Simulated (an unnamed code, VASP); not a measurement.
# CsSi3: VASP beside the unnamed code

```xyz
4
Lattice="4.3444 0.0000 0.0000 -2.1722 3.7623 0.0000 0.0000 0.0000 11.1678" Properties=species:S:1:pos:R:3 pbc="T T T"
Cs    0.0000    0.0000    5.5839
Si    0.0000    0.0000    0.0000
Si    0.0000    2.5082    2.3894
Si    2.1722    1.2541    8.7784
```

Alike in both runs: task relaxation of cell and atoms; functional PBE; k mesh 6 × 6 × 2; occupations gaussian, width 0.1 eV; no spin polarisation.

```csv
,VASP,unnamed code
version,VASP 6.6.1,unnamed code
potentials or method,"VASP PAW PBE potentials, release 64 (Cs_sv, Si), cutoff 600 eV","scalar-relativistic, plane waves, PAW"
valence electrons in the cell,21,21
```

```csv
,VASP,unnamed code,unnamed code less VASP
"gap on the k mesh at the Fermi level, each at its own relaxed structure (eV)",none,none,-
relaxed volume (Å³/atom),27.80,26.93,-0.871
relaxed length of the cell vector where the two differ most in proportion (Å),7.392,7.731,+0.3384
```

A gap of «none» marks a metal or a gap that the smearing closes.

Spin-orbit coupling is off throughout. Noted on VASP's run: the volume moved by over 15 %.

Cost of the runs:

- unnamed code: 32 s of wall time on 1 thread of an Arm Neoverse V1, started by `dft run input.yaml --threads 1 --pin off --max-ram 2048MiB --backend cpu --events-out ev --progress --plain --runs-dir out`.

Each run was timed once on a shared host, so it is rough. The unnamed code's time covers its whole relaxation, of 10 steps. The unnamed code was a development build.
